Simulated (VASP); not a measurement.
YAl2N3, 6 atoms in the cell. It takes space group I4mm (No. 107, tetragonal). Conventional cell: a = 4.819 Å, b = 4.819 Å, c = 7.341 Å, α = 90.00°, β = 90.00°, γ = 90.00°. Y (site symmetry 4mm) has 5 N at 2.00 to 2.41 Å within 2.7 Å. Al (site symmetry 2mm) has 4 N at 1.83 to 2.42 Å within 2.5 Å. Within 2.7 Å of N (site symmetry 4mm) lie 1 Y at 2.00 Å and 4 Al at 2.42 Å. N (site symmetry 2mm) has 2 Al at 1.83 to 1.84 Å and 2 Y at 2.41 Å within 2.5 Å. The cell was generated, and may not be a known phase.

```yaml
Program: VASP 6.6.1
Task: single point
Functional: PBE
Potentials_or_basis: VASP PAW PBE potentials, release 64 (Y_sv, Al, N)
Cutoff: 600 eV
k_mesh: 3 × 3 × 3
Occupations: gaussian, width 0.15 eV
Spin: no spin polarisation
Dipole_correction: no
Further_INCAR_settings: ALGO = Normal; EDIFF = 1e-06; NBANDS = 25
```

Potentials or basis: VASP PAW PBE potentials, release 64 (Y_sv, Al, N).

Launch:

```bash
$ cat potpaw_PBE.64/Y_sv/POTCAR potpaw_PBE.64/Al/POTCAR potpaw_PBE.64/N/POTCAR > POTCAR
$ mpirun -np 1 vasp_std > vasp.out
```

Hardware: 1 thread of Intel Xeon 8481C (shared host).

How long does it take, and how much memory?

It took 32 s on 1 thread of Intel Xeon 8481C, on a shared host, peak memory 0.25 GiB. Counts: scf iterations 16, k points 6.
